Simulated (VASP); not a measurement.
A run of VASP 6.6.1 is set up as follows.

INCAR

```
ALGO = Normal
DIPOL = 0.5 0.5 0.500
EDIFF = 1E-6
ENCUT = 400
GGA_COMPAT = F
IDIPOL = 3
ISIF = 2
ISMEAR = 0
LASPH = T
LCHARG = F
LDIPOL = T
LREAL = F
LWAVE = F
NBANDS = 16
NELM = 120
NELMDL = -8
PREC = Accurate
SIGMA = 0.02
```

KPOINTS

```
k-points
0
Gamma
  12 12 1
```

File POSCAR:

```
GaAs
1.0
    3.8330000000      0.0000000000      0.0000000000
   -1.9165000000      3.3194753727      0.0000000000
    0.0000000000      0.0000000000     28.0000000000
Ga As
1 1
Direct
    0.3333333333      0.6666666667      0.5101964286
    0.6666666667      0.3333333333      0.4898035714
```

Potentials or basis: VASP PAW LDA potentials, release 64 (Ga_d, As).

Command:

```sh
$ cat potpaw_LDA.64/Ga_d/POTCAR potpaw_LDA.64/As/POTCAR > POTCAR
$ mpirun -np 1 vasp_std > vasp.out
```

(1) Estimate the largest force.

(2) What does it give for the band gap on the k mesh?

Results:

(1) 0.193 eV/Å.

(2) 1.71 eV (least direct gap 1.85 eV).

Time and hardware: the LDA single point behind this (2 atoms in its input) took 2.9 min (wall time) on one MPI rank of AMD EPYC (Zen 3). The host was shared with other jobs.
